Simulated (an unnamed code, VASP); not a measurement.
One calculation of Ti2SeS, two programs

The input INCAR:

```
PREC = Accurate
ENCUT = 600
EDIFF = 1E-7
ISMEAR = 0
SIGMA = 0.2
LREAL = F
LASPH = T
NELM = 80
ALGO = Normal
ISIF = 3
LWAVE = F
LCHARG = F
GGA = PE
IBRION = 2
NSW = 80
EDIFFG = -0.025
```

Contents of KPOINTS:

```
Automatic mesh
0
Gamma
  6 6 2
```

Contents of POSCAR:

```
Ti2SeS
1.0
    3.6212484592      0.0753167041      0.0132385932
   -1.7453980505      3.0619391467     -0.0155828304
    0.0431696019     -0.0337508596     11.5656196366
Ti Se S
4 2 2
Direct
    0.6721179444      0.3262637657      0.8971560467
    0.3360482252      0.6767407264      0.0965286975
    0.6657079839      0.3349604107      0.6058186107
    0.3092497150      0.6788932121      0.4026942110
    0.3386641883      0.6559248531      0.7489114712
    0.6570829750      0.3298820727      0.2378813935
    0.0194502596     -0.0021451773      0.0068277119
    0.0016787086     -0.0005198634      0.5041818574
```

Input for the unnamed code:

```yaml
crystal:
  lattice:
    - [3.6212484592, 0.0753167041, 0.0132385932]
    - [-1.7453980505, 3.0619391467, -0.0155828304]
    - [0.0431696019, -0.0337508596, 11.5656196366]
  atoms:
    - { symbol: Ti, position: [0.6721179444, 0.3262637657, 0.8971560467] }
    - { symbol: Ti, position: [0.3360482252, 0.6767407264, 0.0965286975] }
    - { symbol: Ti, position: [0.6657079839, 0.3349604107, 0.6058186107] }
    - { symbol: Ti, position: [0.309249715, 0.6788932121, 0.402694211] }
    - { symbol: Se, position: [0.3386641883, 0.6559248531, 0.7489114712] }
    - { symbol: Se, position: [0.657082975, 0.3298820727, 0.2378813935] }
    - { symbol: S, position: [0.0194502596, -0.0021451773, 0.0068277119] }
    - { symbol: S, position: [0.0016787086, -0.0005198634, 0.5041818574] }
basis:
  ecutwfc: 420
kpoints:
  mp_grid: { grid: [6, 6, 2] }
hamiltonian:
  xc: pbe
scf:
  occupations: { method: gaussian, width: 0.2 }
  lower_state_search: "off"
output:
  forces: true
  stress: true
  eigenvalues: true
relax:
  adjacent_minimum: "off"
  f_tol: 0.025
  max_steps: 60
  cell: { stress_tol: 0.25 }
```

Change from the starting cell: cell x1, atoms moved at random (sigma 0.05 Å) and cell strained at random (1.5 %), then relaxed without symmetry.

Alike in both runs: task relaxation of cell and atoms; functional PBE; k mesh 6 × 6 × 2; occupations gaussian, width 0.2 eV; no spin polarisation.

|  | VASP | unnamed code |
| --- | --- | --- |
| version | VASP 6.6.1 | unnamed code |
| potentials or method | VASP PAW PBE potentials, release 64 (Ti_sv, Se, S), cutoff 600 eV | scalar-relativistic, plane waves, PAW |
| valence electrons in the cell | 72 | 92 |

|  | VASP | unnamed code | unnamed code less VASP |
| --- | --- | --- | --- |
| gap on the k mesh at the Fermi level, each at its own relaxed structure (eV) | none | none | - |
| relaxed volume (Å³/atom) | 16.52 | 16.51 | -0.016 |
| relaxed cell length with the largest relative difference (Å) | 3.607 | 3.604 | -0.0024 |

A gap of «none» marks a metal or a gap that the smearing closes. VASP's potentials hold 72 valence electrons a cell and the unnamed code's 92, so a difference there can come from the potentials and not from the codes.

How long it took:

|  | unnamed code | VASP |
| --- | --- | --- |
| wall time | 268 s | not given |
| run on | 1 thread | 1 core |
| processor | Intel Xeon at 2.5 GHz (Skylake/Cascade Lake) | AMD EPYC 9R45 (Zen 5) |
| launch command | `dft run input.yaml --threads 1 --pin off --max-ram 2560MiB --backend cpu --events-out ev --progress --plain --runs-dir out` | `mpirun -np 1 vasp_std > vasp.out` |

Each run was timed once on a host shared with other jobs, which can slow it. The unnamed code's time covers its whole relaxation, of 5 steps. The unnamed code was a development build. These times show the scale of the cost.
